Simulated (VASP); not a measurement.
The system is Cs3CdBr5.

```
Cs Cd Br
1.0
    -4.81646    4.81646    7.99053
     4.81646   -4.81646    7.99053
     4.81646    4.81646   -7.99053
Cs Cd Br
6 2 10
Cartesian
  6.3248 1.5084 0.0000
  -1.5084 3.3081 7.9905
  3.3081 1.5084 7.9905
  1.5084 3.3081 0.0000
  0.0000 0.0000 11.9858
  0.0000 0.0000 3.9953
  4.8165 0.0000 3.9953
  0.0000 4.8165 3.9953
  1.4580 6.2744 2.4130
  3.3585 -1.4580 10.4035
  3.3585 1.4580 2.4130
  1.4580 3.3585 10.4035
  3.3585 -1.4580 5.5775
  1.4580 6.2744 -2.4130
  1.4580 3.3585 5.5775
  3.3585 1.4580 -2.4130
  0.0000 0.0000 0.0000
  0.0000 0.0000 7.9905
```

Program: VASP 6.6.1. Alike in all runs: task single point; potentials or basis VASP PAW PBE potentials, release 64 (Cs_sv, Cd, Br); no spin polarisation; cell as given; cutoff (eV) 520.

**Question.** Order these runs on this cell by their band gap on the k mesh, lowest first.
A. level HSE06; k mesh 2 × 2 × 2; smearing gaussian 0.01 eV; grid for exact exchange (PRECFOCK) Fast; share of exact exchange 0.25; screening parameter 0.2079 1/Å
B. level r2SCAN; k mesh 4 × 4 × 4; smearing gaussian 0.01 eV
C. level PBE0; k mesh 2 × 2 × 2; smearing gaussian 0.01 eV; grid for exact exchange (PRECFOCK) Fast; share of exact exchange 0.25
D. level PBE; k mesh 4 × 4 × 4; smearing fermi-dirac 0.02 eV

**Answer.** D (3.12 eV), B (3.67 eV), A (4.31 eV), C (5.04 eV).

Caveats: spin-orbit coupling is left out, which moves the levels of the heavy elements.

A k mesh can miss the band edges.

Wall-clock times with 18 atoms in the input: PBE single point, 3.3 min; r2SCAN single point, 7.3 min; HSE06 single point, 20 min; PBE0 single point, 20 min. They ran on one NVIDIA H100 GPU, with one MPI rank of AMD EPYC 7R13 (Zen 3). Launch command: `mpirun -np 1 vasp_std > vasp.out`. The times give a sense of scale, and aren't a controlled comparison. The hosts and some GPUs were shared with other jobs.
